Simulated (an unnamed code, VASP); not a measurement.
**Hf in VASP and in the unnamed code**

```
CELL_PARAMETERS angstrom
2.39987 -4.06733 0.00000
2.39987 4.06733 0.00000
0.00000 0.00000 4.80612
ATOMIC_POSITIONS crystal
Hf 0.15250 0.84750 0.07850
Hf 0.65250 0.34750 0.42150
Hf 0.84750 0.15250 0.92150
Hf 0.34750 0.65250 0.57850
```

Alike in both runs: task relaxation of cell and atoms; functional r2SCAN; k mesh 4 × 4 × 4; occupations gaussian, width 0.1 eV; no spin polarisation.

|  | VASP | unnamed code |
| --- | --- | --- |
| version | VASP 6.6.1 | unnamed code |
| potentials or method | VASP PAW PBE potentials, release 64 (Hf_pv) | scalar-relativistic, plane waves, PAW |
| plane-wave cutoff (eV) | 600 | 500 |
| valence electrons in the cell | 40 | 104 |

The unnamed code gave:

```
gap on the k mesh at the Fermi level, each at its own relaxed structure (eV)  : none
relaxed volume (Å³/atom)                                                      : 24.30
relaxed length of the cell vector where the two differ most in proportion (Å) : 4.252
```

Problem. Estimate VASP's values.

Solution. gap on the k mesh at the Fermi level, each at its own relaxed structure (eV): none; relaxed volume (Å³/atom): 24.20; relaxed length of the cell vector where the two differ most in proportion (Å): 4.260.

VASP's potentials were made for PBE, not for r2SCAN. A gap of «none» marks a metal or a gap that the smearing closes. VASP's potentials hold 40 valence electrons a cell and the unnamed code's 104, so a difference there can come from the potentials and not from the codes.

The k mesh is coarse, so the values compare programs but aren't converged. Spin-orbit coupling is off throughout.
